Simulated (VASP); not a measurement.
# Ba4H5I4 (a cell with a defect): single point with PBEsol

System: Ba4H5I4 (a cell with a defect).

```
Ba H I
1.0
    -4.77581   -4.77581    0.00000
     4.77581   -4.77581    0.00000
     0.00000    0.00000    7.80023
Ba H I
4 5 4
Direct
  0.26073 0.81044 0.81494
  0.20060 0.28899 0.11364
  0.75622 0.28463 0.81395
  0.78378 0.76885 0.16598
  0.98683 0.57094 0.97349
  0.55868 0.56971 0.01518
  0.51157 0.10238 0.00041
  0.95156 0.04407 0.95071
  0.95987 0.90449 0.50569
  0.26460 0.24681 0.59524
  0.31150 0.80408 0.29862
  0.73893 0.77407 0.64825
  0.81630 0.26006 0.35749
```

| Property | Result |
| --- | --- |
| Program | VASP 6.6.1 |
| Task | single point |
| Functional | PBEsol |
| Potentials or basis | VASP PAW PBE potentials, release 64 (Ba_sv, H, I) |
| Cutoff | 400 eV |
| k mesh | 1 × 1 × 1 |
| Occupations | fermi-dirac, width 0.02 eV |
| Spin | no spin polarisation |

```yaml
Largest_force: 1.621 eV/Å
```

Forces in eV/Å, atoms in the order of the input:
```
Ba   0.105  0.123  0.421
Ba  -0.615 -1.004  0.285
Ba   0.906  0.124 -0.260
Ba   0.411 -0.757 -0.065
H   -0.354 -0.097 -0.344
H    0.242  0.631 -0.752
H   -0.379  0.492 -0.145
H   -0.890 -0.075  0.344
H    0.340  1.054  0.339
I   -0.048 -0.399  0.921
I    0.520  0.702  0.518
I   -0.603 -1.226 -0.873
I    0.366  0.431 -0.389
```

Levels at points of the mesh, in eV from the Fermi level:
```
           k point  band 34  band 35  band 36  band 37  band 38  band 39
(0.00, 0.00, 0.00)    -1.12    -0.73    -0.56     0.88     2.60     2.68
```

Run time: 32 s on 1 thread of Intel(R) Xeon(R) Platinum 8375C CPU @ 2.90GHz (Ice Lake) (shared host), peak memory 0.32 GiB.

Caveat: the k points lie up to 0.93 Å⁻¹ apart; the cell carries a net charge on a neutralising background, which shifts energy and pressure; the cell is charged against a uniform background, so pressure and absolute levels hang on convention; the atoms stand as in a frame of molecular dynamics; the PAW data sets were made with another functional, which shifts forces and pressure a little; spin-orbit coupling is left out, which moves the levels of the heavy elements.
